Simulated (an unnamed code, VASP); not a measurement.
**One calculation of Cs2Br, two programs**

```
Cs Br
1.0
     8.72505    0.00000    0.00000
     0.00000    8.88928    0.00000
     0.00000    0.00000    5.27305
Cs Br
4 2
Direct
  0.21562 0.80028 0.50000
  0.71562 0.69972 0.00000
  0.78438 0.19972 0.50000
  0.28438 0.30028 0.00000
  0.50000 0.50000 0.50000
  0.00000 0.00000 0.00000
```

Alike in both runs: functional PBE; k mesh 4 × 4 × 4; occupations gaussian, width 0.1 eV; no spin polarisation.

The unnamed code relaxed the structure, and its values are those at the end. VASP's run is a single point on that final structure, the one shown.

```csv
,VASP,unnamed code
version,VASP 6.6.1,unnamed code
potentials or method,"VASP PAW PBE potentials, release 64 (Cs_sv, Br)","scalar-relativistic, plane waves, PAW"
plane-wave cutoff (eV),520,420
valence electrons in the cell,50,50
```

|  | VASP | unnamed code | unnamed code less VASP |
| --- | --- | --- | --- |
| gap on the k mesh at the Fermi level (eV) | none | none | - |
| pressure (GPa) | 0.2 | 0.2 | -0.01 |

A gap of «none» marks a metal or a gap that the smearing closes.

Spin-orbit coupling is off throughout.

Cost of the runs:

- unnamed code: 189 s of wall time on 1 thread of an Arm Neoverse V1, started by `dft run input.yaml --threads 1 --pin off --max-ram 2560MiB --backend cpu --events-out ev --progress --plain --runs-dir out`.

Each run was timed once on a host shared with other jobs, which can slow it. The unnamed code's time covers its whole relaxation, of 9 steps. The unnamed code was a development build. These times show the scale of the cost.
